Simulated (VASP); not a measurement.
# WC (Qusongite) (P-6m2) in VASP: settings compared

The runs below take WC (Qusongite) through elastic constants, vibrations by perturbation theory, density of states, with PBEsol, PBE, LDA, RPBE+D4.

Everything below comes from runs of VASP 6.6.1. Logs are shortened: lines on timing, memory, paths and dates and some standing lists are left out, and cuts for length are marked.

### Step 1. The cell of the first run

Symmetry: P-6m2, No. 187, hexagonal system. Conventional cell: a = 2.907 Å, b = 2.907 Å, c = 2.837 Å, α = 90.00°, β = 90.00°, γ = 120.00°. W (site symmetry -6m2) has 6 C at 2.20 Å and 2 W at 2.84 Å within 2.9 Å. Within 2.9 Å of C (site symmetry -6m2) lie 6 W at 2.20 Å and 2 C at 2.84 Å.

### Step 2. Elastic constants, PBEsol

File INCAR:

```
ALGO     = Normal         # electronic algorithm
EDIFF    = 1E-8           # SCF threshold, eV
ENCUT    = 600            # plane-wave cutoff, eV
GGA      = PS             # functional
IBRION   = 6              # ionic algorithm
ISIF     = 3              # what is computed and relaxed
ISMEAR   = -1             # smearing method
LASPH    = T              # aspherical terms in the spheres
LCHARG   = T              # write CHGCAR
LREAL    = F              # projectors in reciprocal space
LWAVE    = F              # write WAVECAR
NBANDS   = 16             # bands
NELM     = 100            # most SCF steps
NFREE    = 2            
NSW      = 1              # ionic steps
POTIM    = 0.015          # step
PREC     = Accurate       # precision mode
SIGMA    = 0.05           # smearing width, eV
```

File KPOINTS:

```
k-points
0
Gamma
  8 8 7
```

File POSCAR:

```
WC
1.0
    2.9065000000      0.0000000000      0.0000000000
   -1.4532500000      2.5171028361      0.0000000000
    0.0000000000      0.0000000000      2.8366000000
W C
1 1
Direct
    0.0000000000      0.0000000000      0.0000000000
    0.6666666667      0.3333333333      0.5000000000
```

Potentials or basis: VASP PAW PBE potentials, release 64 (W_sv, C).

Run with:

```sh
> cat potpaw_PBE.64/W_sv/POTCAR potpaw_PBE.64/C/POTCAR > POTCAR
> mpirun -np 1 vasp_std > vasp.out
```

OUTCAR:

```text
EDIFF = 1E-8
   ENCUT = 600
   GGA = PS
   IBRION = 6
   ISIF = 3
   ISMEAR = -1
   LASPH = T
   LREAL = F
   NELM = 100
   NFREE = 2
   NSW = 1
   POTIM = 0.015
   PREC = Accurate

 ion  position               nearest neighbor table
   1  0.000  0.000  0.000-   2 2.20   2 2.20   2 2.20   2 2.20   2 2.20   2 2.20
   2  0.667  0.333  0.500-   1 2.20   1 2.20   1 2.20   1 2.20   1 2.20   1 2.20

  LATTYP: Found a hexagonal cell.
 ALAT       =     2.9065000000
 C/A-ratio  =     0.9759504559

  Lattice vectors:

 A1 = (   2.9065000000,   0.0000000000,   0.0000000000)
 A2 = (  -1.4532500000,   2.5171028361,   0.0000000000)
 A3 = (   0.0000000000,   0.0000000000,   2.8366000000)

Analysis of symmetry for initial positions (statically):
=====================================================================
 Subroutine PRICEL returns:
 Original cell was already a primitive cell.

 Routine SETGRP: Setting up the symmetry group for a
 hexagonal supercell.

 Subroutine GETGRP returns: Found 12 space group operations
 (whereof 12 operations were pure point group operations)
 out of a pool of 24 trial point group operations.

The static configuration has the point symmetry D_3h.

Analysis of symmetry for dynamics (positions and initial velocities):
=====================================================================
 Subroutine PRICEL returns:
 Original cell was already a primitive cell.

 Routine SETGRP: Setting up the symmetry group for a
 hexagonal supercell.

 Subroutine GETGRP returns: Found 12 space group operations
 (whereof 12 operations were pure point group operations)
 out of a pool of 24 trial point group operations.

The dynamic configuration has the point symmetry D_3h.

 Subroutine INISYM returns: Found 12 space group operations
 (whereof 12 operations are pure point group operations),
 and found     1 'primitive' translations

----------------------------------------------------------------------------------------

                                     Primitive cell

  volume of cell :      20.7525

  direct lattice vectors                    reciprocal lattice vectors
     2.906500000  0.000000000  0.000000000     0.344056425  0.198641070  0.000000000
    -1.453250000  2.517102836  0.000000000     0.000000000  0.397282139  0.000000000
     0.000000000  0.000000000  2.836600000     0.000000000  0.000000000  0.352534725

  length of vectors
     2.906500000  2.906500000  2.836600000     0.397282139  0.397282139  0.352534725

  position of ions in fractional coordinates (direct lattice)
     0.000000000  0.000000000  0.000000000
     0.666666667  0.333333333  0.500000000

  ion indices of the primitive-cell ions
   primitive index   ion index
                 1           1
                 2           2

----------------------------------------------------------------------------------------

 KPOINTS: k-points

Automatic generation of k-mesh.
 Grid dimensions read from file:
 generate k-points for:    8    8    7

 Generating k-lattice:

  Cartesian coordinates                     Fractional coordinates (reciprocal lattice)
     0.043007053  0.024830134  0.000000000     0.125000000  0.000000000  0.000000000
     0.000000000  0.049660267  0.000000000     0.000000000  0.125000000  0.000000000
     0.000000000  0.000000000  0.050362104     0.000000000  0.000000000  0.142857143

  Length of vectors
     0.049660267  0.049660267  0.050362104

  Shift w.r.t. Gamma in fractional coordinates (k-lattice)
     0.000000000  0.000000000  0.000000000

 Subroutine IBZKPT returns following result:
 ===========================================

 Found     40 irreducible k-points:

 Following reciprocal coordinates:
            Coordinates               Weight
[... 49 lines left out ...]
   ISIF   =      3    stress and relaxation
   ISYM   =      2    0-nonsym 1-usesym 2-fastsym
   POTIM  = 0.0150    time-step for ionic-motion
   TEBEG  =    0.0;   TEEND  =   0.0 temperature during run
   PSTRESS=    0.0 pullay stress
   NELECT =      18.0000    total number of electrons
   NUPDOWN=      -1.0000    fix difference up-down
   EMIN   =  10.00;   EMAX   =-10.00  energy-range for DOS
[... 5 lines left out ...]
     AMIX     =   0.40;   BMIX     =  1.00
     AMIX_MAG =   1.60;   BMIX_MAG =  1.00
  volume/ion in A,a.u.               =      10.38        70.02
  Fermi-wavevector in a.u.,A,eV,Ry     =   1.561262  2.950358 33.164744  2.437540
  Thomas-Fermi vector in A             =   2.664353
   LORBIT       =      0    0 simple, 1 ext, 2 COOP (PROOUT), +10 PAW based schemes
   GGA     = PS    functional components
   LHFCALC =     F    Hartree Fock is set to
   AEXX    =    0.0000 exact exchange contribution
   IVDW    =     0    specifies the selected vdW correction
   LEPSILON=     F    determine dielectric tensor
   LRPA    =     F    only Hartree local field effects (RPA)
 finite differences with symmetry
 non-spin polarized calculation
  energy-cutoff  :      600.00
  volume of cell :       20.75
 maximum number of plane-waves:       704
 NGX is ok and might be reduce to    24
   NGX = 11   NGY = 11   NGZ = 11

--------------------------------------- Ionic step        1  -------------------------------------------

 number of electron      18.0000000 magnetization

 Free energy of the ion-electron system (eV)
  ---------------------------------------------------
  ext. energy  EPLUGINS =         0.00000000
  ---------------------------------------------------
  free energy    TOTEN  =       -23.90478581 eV

  energy without entropy =      -23.90295360  energy(sigma->0) =      -23.90386971

------------------------ aborting loop because EDIFF is reached ----------------------------------------

  FORCE on cell =-STRESS in cart. coord.  units (eV):
  Direction    XX          YY          ZZ          XY          YZ          ZX
  --------------------------------------------------------------------------------------
  -------------------------------------------------------------------------------------
  Total       -0.2495333     -0.2495333     -0.4398952      0.0000000      0.0000000     -0.0000000
  in kB      -19.2650290    -19.2650290    -33.9617790      0.0000000      0.0000000     -0.0000000
  external PRESSURE =     -24.1639457 kB  Pullay stress =       0.0000000 kB
[... 89 lines left out ...]
  FREE ENERGIE OF THE ION-ELECTRON SYSTEM (eV)
  ---------------------------------------------------
  free  energy   TOTEN  =       -23.8970851467 eV

  energy  without entropy=      -23.8952639843  energy(sigma->0) =      -23.89617457

[... ionic steps 4 to 18 ...]

--------------------------------------- Ionic step       19  -------------------------------------------

 number of electron      18.0000000 magnetization

------------------------ aborting loop because EDIFF is reached ----------------------------------------
[... 67 lines left out ...]
--------------------------------------- Ionic step       21  -------------------------------------------

 number of electron      18.0000001 magnetization

 Free energy of the ion-electron system (eV)
  ---------------------------------------------------
  ext. energy  EPLUGINS =         0.00000000
  ---------------------------------------------------
  free energy    TOTEN  =       -23.90319665 eV

  energy without entropy =      -23.90134988  energy(sigma->0) =      -23.90227327

 E-fermi :  11.0764     XC(G=0): -13.9275

 val. band max:       11.0481009029   @ k =   0.0000   0.0000   0.0000
 cond. band min:      11.1016345251   @ k =   0.0000   0.0000   0.1429
 fundamental gap:      0.0535336221
 Fermi energy:        11.0764141064

 k-point     1 :       0.0000    0.0000    0.0000
  band No.  band energies     occupation
      1     -62.9956      2.00000
      2     -26.9955      2.00000
      3     -26.8732      2.00000
      4     -26.8732      2.00000
      5      -3.5008      2.00000
      6       6.5981      2.00000
[... 433 lines left out ...]
      3     -27.3328      2.00000
      4     -26.9899      2.00000
      5      -0.2569      2.00000
      6       4.2055      2.00000
[... 8 lines left out ...]
     15      24.7396      0.00000
     16      28.0531      0.00000

 [... further k-points ...]
[... 5 lines left out ...]
  --------------------------------------------------------------------------------------
  -------------------------------------------------------------------------------------
  Total       -0.2439523     -0.2439523     -0.4307839     -0.0000000      0.0000000      0.0000000
  in kB      -18.8341534    -18.8341534    -33.2583474     -0.0000000      0.0000000      0.0000000
  external PRESSURE =     -23.6422181 kB  Pullay stress =       0.0000000 kB
[... 17 lines left out ...]
  FREE ENERGIE OF THE ION-ELECTRON SYSTEM (eV)
  ---------------------------------------------------
  free  energy   TOTEN  =       -23.9031966520 eV

  energy  without entropy=      -23.9013498846  energy(sigma->0) =      -23.90227327

 INTERNAL STRAIN TENSORS FROM STRAINED CELLS
 ============================================

 INTERNAL STRAIN TENSOR FOR ION    1 for displacements in x,y,z  (eV/Angst):
          X           Y           Z          XY          YZ          ZX
  --------------------------------------------------------------------------------
  x    -0.00000     0.00000    -0.00000     5.53088    -0.00000    -0.00000
  y     5.54267    -5.49668     0.00000    -0.00023    -0.00029     0.00016
  z     0.00000     0.00000     0.00000     0.00000     0.00526     0.00000

 INTERNAL STRAIN TENSORS FROM DISPLACED ATOMS
 ============================================

 INTERNAL STRAIN TENSOR FOR ION    1 for displacements in x,y,z  (eV/Angst):
          X           Y           Z          XY          YZ          ZX
  --------------------------------------------------------------------------------
  x     0.00000     0.00000     0.00000     5.53188     0.00000     0.00000
  y     5.53188    -5.53188     0.00000     0.00000     0.00000     0.00000
  z     0.00000     0.00000     0.00000     0.00000     0.00000     0.00000

 INTERNAL STRAIN TENSOR FOR ION    2 for displacements in x,y,z  (eV/Angst):
          X           Y           Z          XY          YZ          ZX
  --------------------------------------------------------------------------------
  x     0.00000     0.00000     0.00000    -5.53147     0.00000     0.00000
  y    -5.53147     5.53147     0.00000    -0.00000     0.00000     0.00000
  z     0.00000     0.00000     0.00000     0.00000     0.00000     0.00000

 Eigenvectors and eigenvalues of the dynamical matrix
 ----------------------------------------------------

   1 f  =   18.357782 THz   115.345348 2PiTHz  612.349702 cm-1    75.921653 meV
             X         Y         Z           dx          dy          dz
      0.000000  0.000000  0.000000     0.000000    0.247639    0.000000
      1.453250  0.839034  1.418300    -0.000000   -0.968852   -0.000000
[... 21 lines left out ...]
   6 f/i=    0.000825 THz     0.005182 2PiTHz    0.027508 cm-1     0.003411 meV
             X         Y         Z           dx          dy          dz
      0.000000  0.000000  0.000000     0.000000   -0.000000   -0.968841
      1.453250  0.839034  1.418300     0.000000   -0.000000   -0.247683

--------------------------------------------------------------------------------------------------------

 ELASTIC MODULI CONTR FROM IONIC RELAXATION (kBar)
 Direction    XX          YY          ZZ          XY          YZ          ZX
 --------------------------------------------------------------------------------
 XX        -151.9561    151.9561      0.0000      0.0000      0.0000      0.0000
 YY         151.9561   -151.9561      0.0000     -0.0000      0.0000      0.0000
 ZZ           0.0000      0.0000      0.0000      0.0000      0.0000      0.0000
 XY           0.0000     -0.0000      0.0000   -151.9561      0.0000      0.0000
 YZ           0.0000      0.0000      0.0000      0.0000      0.0000      0.0000
 ZX           0.0000      0.0000      0.0000      0.0000      0.0000      0.0000
 --------------------------------------------------------------------------------

 TOTAL ELASTIC MODULI (kBar)
 Direction    XX          YY          ZZ          XY          YZ          ZX
 --------------------------------------------------------------------------------
 XX        7409.8089   2232.8457   1807.1175      0.0000      0.0000      0.0000
 YY        2232.8457   7409.8089   1807.1175     -0.0000      0.0000      0.0000
 ZZ        1807.1175   1807.1175   9809.6598      0.0000      0.0000      0.0000
 XY           0.0000     -0.0000      0.0000   2588.4816      0.0000      0.0000
 YZ           0.0000      0.0000      0.0000      0.0000   3146.4126      0.0000
 ZX           0.0000      0.0000      0.0000      0.0000      0.0000   3146.4120
 --------------------------------------------------------------------------------
```

It took 2.7 min on 1 thread of Intel Xeon 6975P-C (Granite Rapids), shared host; peak memory 0.24 GiB.

What came out:

| Item | Value |
| --- | --- |
| Voigt bulk modulus | 401 GPa |
| Highest phonon frequency at Γ, LO-TO splitting left out | 612 cm⁻¹ |

Phonon frequencies in cm⁻¹ (negative: imaginary):
```tsv
q point	frequencies
(0.000, 0.000, 0.000)	0 0 0 584 612 612
```

Elastic tensor in Voigt notation (GPa, in the Cartesian axes of the cell as first typed):
```
739 221 178   0   0   0
221 739 178   0   0   0
178 178 978   0   0   0
  0   0   0 315   0   0
  0   0   0   0 315   0
  0   0   0   0   0 259
```

Clamped-ion elastic tensor (GPa):
```
754 206 178   0   0   0
206 754 178   0   0   0
178 178 978   0   0   0
  0   0   0 315   0   0
  0   0   0   0 315   0
  0   0   0   0   0 274
```

On the elastic constants: the pressures along x, y and z are −1.9, −1.9 and −3.4 GPa, from OUTCAR's first "in kB" line. With IBRION = 6, VASP's tables follow a convention in which the nine constants of the upper-left block (C11, C12, …, C33) lack the cell's pressure, while stability, moduli and sound speeds follow from the slopes of stress against strain, which include it. So each of those nine had the mean of the pressures along its two axes added, and the others, such as C44, are unchanged. For a stress that isn't hydrostatic this is approximate, and the constants may still be off by about 1.5 GPa. That makes C11 739 GPa in place of 741, and the Voigt bulk modulus 401 GPa in place of 404. The table in the OUTCAR excerpt is as VASP printed it.

Caveat: the cell is under stress, which shifts elastic constants; the PAW data sets were made with another functional, which shifts forces and pressure a little; spin-orbit coupling is left out, which moves the levels of the heavy elements.

### Step 3. Vibrations by perturbation theory, PBE

File INCAR:

```
SYSTEM = WC
PREC = Accurate
ENCUT = 520
EDIFF = 1E-8
ISMEAR = -1
SIGMA = 0.05
LREAL = .FALSE.
LASPH = .TRUE.
NELM = 80
ALGO = Normal
ISIF = 2
LWAVE = .FALSE.
LCHARG = .FALSE.
GGA = PE
IBRION = 8
NSW = 1
```

File KPOINTS:

```
Automatic mesh
0
G
  7 7 7
  0 0 0
```

POSCAR is that of step 2.

Potentials or basis: VASP PAW PBE potentials, release 64 (W_sv, C).

Run with:

```sh
> cat potpaw_PBE.64/W_sv/POTCAR potpaw_PBE.64/C/POTCAR > POTCAR
> mpirun -np 1 vasp_std > vasp.out
```

OUTCAR:

```text
SYSTEM = WC
   PREC = Accurate
   ENCUT = 520
   EDIFF = 1E-8
   ISMEAR = -1
   LREAL = .FALSE.
   LASPH = .TRUE.
   NELM = 80
   ISIF = 2
   GGA = PE
   IBRION = 8
   NSW = 1

 ion  position               nearest neighbor table
   1  0.000  0.000  0.000-   2 2.20   2 2.20   2 2.20   2 2.20   2 2.20   2 2.20
   2  0.667  0.333  0.500-   1 2.20   1 2.20   1 2.20   1 2.20   1 2.20   1 2.20

  LATTYP: Found a hexagonal cell.
 ALAT       =     2.9065000000
 C/A-ratio  =     0.9759504559

  Lattice vectors:

[... 649 lines left out ...]
               1X          1Y          1Z          2X          2Y          2Z
  1X   -16.292550    0.000000    0.000000   16.292550   -0.000000    0.000000
  1Y     0.000000  -16.292550    0.000000    0.000000   16.292550    0.000000
  1Z    -0.000000   -0.000000  -14.493581    0.000000    0.000000   14.493581
  2X    16.289545    0.000000    0.000000  -16.289545    0.000000    0.000000
  2Y    -0.000000   16.289545    0.000000    0.000000  -16.289545    0.000000
  2Z    -0.000000   -0.000000   14.487547    0.000000    0.000000  -14.487547

 Eigenvectors and eigenvalues of the dynamical matrix
 ----------------------------------------------------

   1 f  =   18.791448 THz   118.070149 2PiTHz  626.815230 cm-1    77.715149 meV
             X         Y         Z           dx          dy          dz
      0.000000  0.000000  0.000000     0.000093    0.247658    0.000000
      1.453250  0.839034  1.418300    -0.000362   -0.968847    0.000000
[... 21 lines left out ...]
   6 f/i=    0.000886 THz     0.005564 2PiTHz    0.029538 cm-1     0.003662 meV
             X         Y         Z           dx          dy          dz
      0.000000  0.000000  0.000000     0.000000    0.000000    0.968841
      1.453250  0.839034  1.418300     0.000000    0.000000    0.247685

--------------------------------------------------------------------------------------------------------

 ELASTIC MODULI CONTR FROM IONIC RELAXATION (kBar)
 Direction    XX          YY          ZZ          XY          YZ          ZX
 --------------------------------------------------------------------------------
 XX         -61.9461     61.9461      0.0000     -0.0000      0.0000      0.0000
 YY          61.9461    -61.9461      0.0000      0.0000      0.0000      0.0000
 ZZ           0.0000      0.0000      0.0000      0.0000      0.0000      0.0000
 XY          -0.0000      0.0000      0.0000    -61.9461      0.0000      0.0000
 YZ           0.0000      0.0000      0.0000      0.0000      0.0000      0.0000
 ZX           0.0000      0.0000      0.0000      0.0000      0.0000      0.0000
 --------------------------------------------------------------------------------
```

OSZICAR:

```text
N       E                     dE             d eps       ncg     rms          rms(c)
DAV:   1     0.114259777719E+03    0.11426E+03   -0.97212E+03   832   0.154E+03
DAV:   2    -0.215445985062E+02   -0.13580E+03   -0.13289E+03   942   0.391E+02
DAV:   3    -0.254780856535E+02   -0.39335E+01   -0.39026E+01  1005   0.615E+01
[... 77 lines left out ...]
RMM:   7    -0.122272991695E+00    0.71147E-05   -0.12776E-08  1912   0.238E-03    0.169E-04
RMM:   8    -0.122273243894E+00   -0.25220E-06   -0.11001E-07  2108   0.714E-04    0.907E-05
RMM:   9    -0.122273561735E+00   -0.31784E-06    0.14284E-08  2137   0.196E-04    0.146E-05
RMM:  10    -0.122273458130E+00    0.10360E-06   -0.10394E-07  2115   0.573E-05    0.218E-06
RMM:  11    -0.122273426474E+00    0.31657E-07   -0.12289E-08  2216   0.150E-05    0.904E-07
RMM:  12    -0.122273434848E+00   -0.83743E-08   -0.31600E-09  1932   0.456E-06    0.393E-07
 Linear response finished
```

stdout:

```text
POSCAR found type information on POSCAR W C
 POSCAR found :  2 types and       2 ions
 scaLAPACK will be used
 LDA part: xc-table for (Slater+PW92), standard interpolation
 POSCAR, INCAR and KPOINTS ok, starting setup
 FFT: planning ... GRIDC
 FFT: planning ... GRID_SOFT
 FFT: planning ... GRID
 WAVECAR not read
 entering main loop
 Linear response reoptimize wavefunctions to high precision
 Linear response DOF=           4
 Linear response progress:
 first order change of Fermi-energy  -0.14246E-03
 force on displaced ion       1 direction 1 : -16.293   0.002   0.000
 Linear response progress:
 first order change of Fermi-energy  -0.10050E-02
 force on displaced ion       1 direction 3 :  -0.000  -0.000 -14.494
 Linear response progress:
 first order change of Fermi-energy   0.17124E-04
 force on displaced ion       2 direction 1 : -16.290   0.003   0.000
 Linear response progress:
 first order change of Fermi-energy   0.57585E-03
 force on displaced ion       2 direction 3 :  -0.000   0.000 -14.488
 Linear response finished
```

Wall time 2.9 min (1 thread of Intel Xeon 8259CL, shared host); peak memory 0.22 GiB.

What came out:

| Property | Result |
| --- | --- |
| Highest phonon frequency at Γ, LO-TO splitting left out | 627 cm⁻¹ |

Phonon frequencies in cm⁻¹ (negative: imaginary):
```
              q point        frequencies
(0.000, 0.000, 0.000)  0 0 0 591 627 627
```

Caveat: the cell wasn't relaxed at this level first, which shifts response properties; spin-orbit coupling is left out, which moves the levels of the heavy elements.

(Part 1 of 2 ends here.)
